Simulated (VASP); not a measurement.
# CoSi (P2_13) in VASP: a series of runs

The runs below take CoSi through single point, with LDA, PBE.

Program: VASP 6.6.1. These are calculated values, not measurements. Logs are shortened: lines on timing, memory, paths and dates and some standing lists are left out, and cuts for length are marked.

### 1 The cell of the first run

The structure is cubic, space group P2_13 (No. 198). The conventional cell has a = 4.438 Å, b = 4.438 Å, c = 4.438 Å, α = 90.00°, β = 90.00°, γ = 90.00°. Within 3.0 Å of Co (site symmetry 3) lie 7 Si at 2.28 to 2.47 Å and 6 Co at 2.72 Å. Si (site symmetry 3) has 7 Co at 2.28 to 2.47 Å and 6 Si at 2.75 Å within 3.0 Å.

### 2 Single point, LDA

Input file INCAR:

```
PREC = Accurate ; ENCUT = 600
EDIFF = 1E-6 ; ISMEAR = 0
SIGMA = 0.1 ; LREAL = False
LASPH = True ; NELM = 120
ALGO = Normal ; ISIF = 2
LWAVE = False ; LCHARG = False
GGA = CA ; NBANDS = 36
GGA_COMPAT = False
```

Input file KPOINTS:

```
regular mesh
0
Gamma
  6 6 6
```

Input file POSCAR:

```
CoSi
1.0
    4.4380000000      0.0000000000      0.0000000000
    0.0000000000      4.4380000000      0.0000000000
    0.0000000000      0.0000000000      4.4380000000
Co Si
4 4
Direct
    0.1400000000      0.1400000000      0.1400000000
    0.3600000000      0.8600000000      0.6400000000
    0.6400000000      0.3600000000      0.8600000000
    0.8600000000      0.6400000000      0.3600000000
    0.8430000000      0.8430000000      0.8430000000
    0.6570000000      0.1570000000      0.3430000000
    0.3430000000      0.6570000000      0.1570000000
    0.1570000000      0.3430000000      0.6570000000
```

Potentials or basis: VASP PAW LDA potentials, release 64 (Co, Si).

Launch:

```sh
cat potpaw_LDA.64/Co/POTCAR potpaw_LDA.64/Si/POTCAR > POTCAR
mpirun -np 1 vasp_std > vasp.out
```

OUTCAR:

```text
PREC = Accurate
   ENCUT = 600
   EDIFF = 1E-6
   ISMEAR = 0
   LREAL = False
   LASPH = True
   NELM = 120
   ISIF = 2
   GGA = CA

 ion  position               nearest neighbor table
   1  0.140  0.140  0.140-   5 2.28   6 2.33   7 2.33   8 2.33   7 2.47   8 2.47   6 2.47   2 2.72
                             4 2.72   2 2.72   4 2.72   3 2.72   3 2.72
   2  0.360  0.860  0.640-   6 2.28   5 2.33   7 2.33   8 2.33   7 2.47   8 2.47   5 2.47   1 2.72
                             3 2.72   1 2.72   3 2.72   4 2.72   4 2.72
   3  0.640  0.360  0.860-   7 2.28   6 2.33   5 2.33   8 2.33   8 2.47   6 2.47   5 2.47   4 2.72
                             2 2.72   2 2.72   4 2.72   1 2.72   1 2.72
   4  0.860  0.640  0.360-   8 2.28   6 2.33   7 2.33   5 2.33   6 2.47   5 2.47   7 2.47   3 2.72
                             1 2.72   1 2.72   3 2.72   2 2.72   2 2.72
   5  0.843  0.843  0.843-   1 2.28   2 2.33   3 2.33   4 2.33   3 2.47   4 2.47   2 2.47   6 2.75
                             7 2.75   8 2.75   6 2.75   8 2.75   7 2.75
   6  0.657  0.157  0.343-   2 2.28   1 2.33   3 2.33   4 2.33   3 2.47   4 2.47   1 2.47   8 2.75
                             5 2.75   5 2.75   7 2.75   7 2.75   8 2.75
   7  0.343  0.657  0.157-   3 2.28   2 2.33   1 2.33   4 2.33   4 2.47   2 2.47   1 2.47   8 2.75
                             5 2.75   8 2.75   6 2.75   6 2.75   5 2.75
   8  0.157  0.343  0.657-   4 2.28   2 2.33   3 2.33   1 2.33   2 2.47   1 2.47   3 2.47   7 2.75
                             5 2.75   7 2.75   5 2.75   6 2.75   6 2.75

  LATTYP: Found a simple cubic cell.
 ALAT       =     4.4380000000

  Lattice vectors:

 A1 = (   4.4380000000,   0.0000000000,   0.0000000000)
 A2 = (   0.0000000000,   4.4380000000,   0.0000000000)
 A3 = (   0.0000000000,   0.0000000000,   4.4380000000)

Analysis of symmetry for initial positions (statically):
=====================================================================
 Subroutine PRICEL returns:
 Original cell was already a primitive cell.

 Routine SETGRP: Setting up the symmetry group for a
 simple cubic supercell.

 Subroutine GETGRP returns: Found 12 space group operations
 (whereof  3 operations were pure point group operations)
 out of a pool of 48 trial point group operations.

The static configuration has the point symmetry C_3 .
 The point group associated with its full space group is T   .

Analysis of symmetry for dynamics (positions and initial velocities):
=====================================================================
 Subroutine PRICEL returns:
 Original cell was already a primitive cell.

 Routine SETGRP: Setting up the symmetry group for a
 simple cubic supercell.

[... 125 lines left out ...]
   TEBEG  =    0.0;   TEEND  =   0.0 temperature during run
   PSTRESS=    0.0 pullay stress
   NELECT =      52.0000    total number of electrons
   NUPDOWN=      -1.0000    fix difference up-down
   EMIN   =  10.00;   EMAX   =-10.00  energy-range for DOS
   EFERMI =   0.00;   METHOD = LEGACY
   ISMEAR =     0;   SIGMA  =   0.10  broadening in eV -4-tet -1-fermi 0-gaus
   EFERMI_NEDOS =   21; number of points for ismear=-14 and -15
   IALGO  =     38    algorithm
   IMIX   =      4    mixing-type and parameters
     AMIX     =   0.40;   BMIX     =  1.00
     AMIX_MAG =   1.60;   BMIX_MAG =  1.00
  volume/ion in A,a.u.               =      10.93        73.73
  Fermi-wavevector in a.u.,A,eV,Ry     =   1.376856  2.601881 25.793021  1.895734
  Thomas-Fermi vector in A             =   2.502063
   LORBIT       =      0    0 simple, 1 ext, 2 COOP (PROOUT), +10 PAW based schemes
   GGA     = CA    functional components
   LHFCALC =     F    Hartree Fock is set to
   AEXX    =    0.0000 exact exchange contribution
   IVDW    =     0    specifies the selected vdW correction
   LEPSILON=     F    determine dielectric tensor
   LRPA    =     F    only Hartree local field effects (RPA)
 non-spin polarized calculation
 Gauss-broadening in eV      SIGMA  =   0.10
  energy-cutoff  :      600.00
  volume of cell :       87.41
 maximum number of plane-waves:      2968
   NGX = 17   NGY = 17   NGZ = 17

 number of electron      51.9999992 magnetization

 Free energy of the ion-electron system (eV)
  ---------------------------------------------------
  ext. energy  EPLUGINS =         0.00000000
  ---------------------------------------------------
  free energy    TOTEN  =       -62.42560264 eV

  energy without entropy =      -62.41758702  energy(sigma->0) =      -62.42159483

 E-fermi :  11.9264     XC(G=0): -13.0276

 val. band max:       11.8901089352   @ k =   0.0000   0.0000   0.0000
 cond. band min:      11.9793646596   @ k =   0.5000   0.5000   0.3333
 fundamental gap:      0.0892557244
 Fermi energy:        11.9264367026

 k-point     1 :       0.0000    0.0000    0.0000
  band No.  band energies     occupation
      1      -1.6621      2.00000
      2       3.7964      2.00000
      3       3.7964      2.00000
      4       3.7964      2.00000
      5       6.4923      2.00000
      6       6.4923      2.00000
[... 925 lines left out ...]
     35      17.6092      0.00000
     36      17.6092      0.00000

------------------------ aborting loop because EDIFF is reached ----------------------------------------

  FORCE on cell =-STRESS in cart. coord.  units (eV):
  Direction    XX          YY          ZZ          XY          YZ          ZX
  --------------------------------------------------------------------------------------
  -------------------------------------------------------------------------------------
  Total       -6.7931345     -6.7931345     -6.7931345     -0.0000000     -0.0000000      0.0000000
  in kB     -124.5142055   -124.5142055   -124.5142055     -0.0000000     -0.0000000      0.0000000
  external PRESSURE =    -124.5142055 kB  Pullay stress =       0.0000000 kB

 VOLUME and BASIS-vectors are now :
 -----------------------------------------------------------------------------
  energy-cutoff  :      600.00
  volume of cell :       87.41
      direct lattice vectors                 reciprocal lattice vectors
     4.438000000  0.000000000  0.000000000     0.225326724  0.000000000  0.000000000
     0.000000000  4.438000000  0.000000000     0.000000000  0.225326724  0.000000000
     0.000000000  0.000000000  4.438000000     0.000000000  0.000000000  0.225326724

 POSITION                                       TOTAL-FORCE (eV/Angst)
 -----------------------------------------------------------------------------------
      0.62132      0.62132      0.62132         0.093740      0.093740      0.093740
      1.59768      3.81668      2.84032        -0.093740     -0.093740      0.093740
      2.84032      1.59768      3.81668         0.093740     -0.093740     -0.093740
      3.81668      2.84032      1.59768        -0.093740      0.093740     -0.093740
      3.74123      3.74123      3.74123        -0.070085     -0.070085     -0.070085
      2.91577      0.69677      1.52223         0.070085      0.070085     -0.070085
      1.52223      2.91577      0.69677        -0.070085      0.070085      0.070085
      0.69677      1.52223      2.91577         0.070085     -0.070085      0.070085
 -----------------------------------------------------------------------------------
    total drift:                               -0.000000     -0.000000      0.000000

  FREE ENERGIE OF THE ION-ELECTRON SYSTEM (eV)
  ---------------------------------------------------
  free  energy   TOTEN  =       -62.4256026391 eV

  energy  without entropy=      -62.4175870216  energy(sigma->0) =      -62.42159483
```

OSZICAR:

```text
N       E                     dE             d eps       ncg     rms          rms(c)
DAV:   1     0.373547375177E+03    0.37355E+03   -0.24393E+04  1728   0.187E+03
DAV:   2    -0.354857802886E+02   -0.40903E+03   -0.39145E+03  1728   0.384E+02
DAV:   3    -0.667202494697E+02   -0.31234E+02   -0.29535E+02  1880   0.128E+02
DAV:   4    -0.681160890779E+02   -0.13958E+01   -0.13781E+01  2276   0.241E+01
DAV:   5    -0.681616293196E+02   -0.45540E-01   -0.45479E-01  2264   0.423E+00    0.271E+01
DAV:   6    -0.736776989847E+02   -0.55161E+01   -0.10247E+02  2284   0.132E+02    0.271E+01
DAV:   7    -0.624012556792E+02    0.11276E+02   -0.44339E+01  2004   0.963E+01    0.734E+00
DAV:   8    -0.625308336118E+02   -0.12958E+00   -0.39883E+00  1968   0.101E+01    0.297E+00
DAV:   9    -0.624310558402E+02    0.99778E-01   -0.25525E-01  2556   0.622E+00    0.971E-01
DAV:  10    -0.624277171475E+02    0.33387E-02   -0.18045E-02  2024   0.839E-01    0.428E-01
DAV:  11    -0.624256467380E+02    0.20704E-02   -0.30782E-03  2844   0.627E-01    0.100E-01
DAV:  12    -0.624256117252E+02    0.35013E-04   -0.27406E-04  2504   0.149E-01    0.515E-02
DAV:  13    -0.624256068694E+02    0.48559E-05   -0.77638E-05  2692   0.548E-02    0.239E-02
DAV:  14    -0.624256028006E+02    0.40688E-05   -0.20128E-05  2488   0.407E-02    0.872E-03
DAV:  15    -0.624256026391E+02    0.16150E-06   -0.79083E-07  1024   0.953E-03
   1 F= -.62425603E+02 E0= -.62421595E+02  d E =-.801562E-02
```

Run time: 85 s. Hardware: 1 thread of Intel Xeon (Emerald Rapids), shared host; peak memory 0.22 GiB.

Results:

| Quantity | Value |
| --- | --- |
| Free energy | -62.4256 eV |
| Pressure | -12.5 GPa |
| Largest force | 0.162 eV/Å |
| Band gap on the k mesh | zero (bands 26 and 27 overlap by 0.21 eV) |

Forces on the atoms (eV/Å):
```
Co   0.094  0.094  0.094
Co  -0.094 -0.094  0.094
Co   0.094 -0.094 -0.094
Co  -0.094  0.094 -0.094
Si  -0.070 -0.070 -0.070
Si   0.070  0.070 -0.070
Si  -0.070  0.070  0.070
Si   0.070 -0.070  0.070
```

Caveat: the cell stands under tension.

### 3 Single point, PBE

Input file INCAR:

```
SYSTEM = CoSi
ALGO = Normal ; EDIFF = 1E-6
ENCUT = 600 ; GGA = PE
GGA_COMPAT = .False. ; ISIF = 2
ISMEAR = 0 ; LASPH = .True.
LCHARG = .False. ; LREAL = .False.
LWAVE = .False. ; NBANDS = 36
NELM = 120 ; PREC = Accurate
SIGMA = 0.1
```

Input file KPOINTS:

```
k-points
0
Gamma
  6 6 6
  0 0 0
```

POSCAR is that of step 2.

Potentials or basis: VASP PAW PBE potentials, release 64 (Co, Si).

Launch:

```sh
cat potpaw_PBE.64/Co/POTCAR potpaw_PBE.64/Si/POTCAR > POTCAR
mpirun -np 1 vasp_std > vasp.out
```

It took 2.3 min on 1 thread of Intel Xeon (Emerald Rapids), shared host; peak memory 0.24 GiB.

Results (log left out):

```yaml
Free_energy: -54.7287 eV
Pressure: -0.4 GPa
Largest_force: 0.271 eV/Å
Band_gap_on_the_k_mesh: zero (bands 26 and 27 overlap by 0.20 eV)
```

Forces on the atoms (eV/Å):
```
Co   0.156  0.156  0.156
Co  -0.156 -0.156  0.156
Co   0.156 -0.156 -0.156
Co  -0.156  0.156 -0.156
Si  -0.020 -0.020 -0.020
Si   0.020  0.020 -0.020
Si  -0.020  0.020  0.020
Si   0.020 -0.020  0.020
```

Levels at points of the mesh, in eV from the Fermi level:
```csv
k point,band 24,band 25,band 26,band 27,band 28,band 29
"(0.00, 0.00, 0.00)",-0.80,-0.04,-0.04,-0.04,2.43,2.43
"(0.50, 0.00, 0.00)",-0.69,-0.49,-0.49,0.96,0.96,1.43
"(0.50, 0.50, 0.00)",-1.03,-0.05,-0.05,0.54,0.54,1.96
"(0.50, 0.50, 0.50)",-1.24,-0.24,-0.24,-0.24,-0.24,5.31
```

The gap in the log of VASP goes by the Fermi energy; the results here count the filled bands.